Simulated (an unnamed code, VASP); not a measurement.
One calculation of NbAs, two programs

Contents of POSCAR:

```
NbAs
1.0
    0.0000000000      2.9260238529      2.9260238529
    2.9260238529      0.0000000000      2.9260238529
    2.9260238529      2.9260238529      0.0000000000
Nb As
1 1
Direct
    0.0000000000      0.0000000000      0.0000000000
    0.2500000000      0.2500000000      0.2500000000
```

File INCAR.step1:

```
SYSTEM = NbAs
ALGO = Normal ; EDIFF = 1E-4
ENCUT = 520 ; GGA = PE
ISMEAR = 0 ; ISPIN = 2
LASPH = .TRUE. ; LCHARG = .FALSE.
LMAXMIX = 4 ; LREAL = .FALSE.
LWAVE = .TRUE. ; MAGMOM = 0.5 0
NBANDS = 20 ; NELM = 150
PREC = Accurate ; SIGMA = 0.1
```

The input INCAR.step2:

```
SYSTEM = NbAs
ALGO = Normal ; EDIFF = 1E-6
ENCUT = 520 ; ISIF = 2
ISMEAR = 0 ; ISPIN = 2
ISTART = 1 ; LASPH = .TRUE.
LCHARG = .FALSE. ; LMAXMIX = 4
LMIXTAU = .TRUE. ; LORBIT = 11
LREAL = .FALSE. ; LWAVE = .FALSE.
MAGMOM = 0.5 0 ; METAGGA = R2SCAN
NBANDS = 20 ; NELM = 150
PREC = Accurate ; SIGMA = 0.1
```

KPOINTS

```
k-points
0
G
  12 12 12
  0 0 0
```

Input for the unnamed code:

```yaml
crystal:
  lattice:
    - [0.0, 2.9260238529, 2.9260238529]
    - [2.9260238529, 0.0, 2.9260238529]
    - [2.9260238529, 2.9260238529, 0.0]
  atoms:
    - { symbol: Nb, position: [0.0, 0.0, 0.0], spin: 0.5 }
    - { symbol: As, position: [0.25, 0.25, 0.25] }
basis:
  ecutwfc: 500
kpoints:
  mp_grid: { grid: [12, 12, 12] }
hamiltonian:
  xc: r2scan
scf:
  occupations: { method: gaussian, width: 0.1 }
  lower_state_search: "off"
output:
  forces: true
  stress: true
  eigenvalues: true
  populations: true
magnetization:
  spin_polarized: true
```

Alike in both runs: task single point; functional r2SCAN; k mesh 12 × 12 × 12; occupations gaussian, width 0.1 eV; collinear spin.

|  | VASP | unnamed code |
| --- | --- | --- |
| version | VASP 6.6.1 | unnamed code |
| potentials or method | VASP PAW PBE potentials, release 64 (Nb_sv, As) | scalar-relativistic, plane waves, PAW |
| plane-wave cutoff (eV) | 520 | 500 |
| valence electrons in the cell | 18 | 28 |

VASP gave:

```
gap on the k mesh at the Fermi level (eV)                     : none
pressure (GPa)                                                : -0.1
net moment per atom (μB)                                      : 0.71
size of the moment on the site where the two differ most (μB) : 1.15
```

Question: Estimate the unnamed code's values.

Answer: gap on the k mesh at the Fermi level (eV): none; pressure (GPa): 0.0; net moment per atom (μB): 0.71; size of the moment on the site where the two differ most (μB): 0.98.

VASP's potentials were made for PBE, not for r2SCAN. Site moments also hang on the region over which each program counts them. A gap of «none» marks a metal or a gap that the smearing closes. VASP's potentials hold 18 valence electrons a cell and the unnamed code's 28, so a difference there can come from the potentials and not from the codes. The unnamed code's warnings: stability check not made.

Time and hardware:

- unnamed code: 69 s of wall time on 1 thread of an Intel Xeon Platinum 8375C (Ice Lake), started by `dft run input.yaml --threads 1 --pin off --max-ram 2560MiB --backend cpu --events-out ev --progress --plain --runs-dir out`.

Each run was timed once on a host shared with other jobs, which can slow it. A run may also have computed things that aren't shown. The unnamed code was a development build. These times show the scale of the cost.
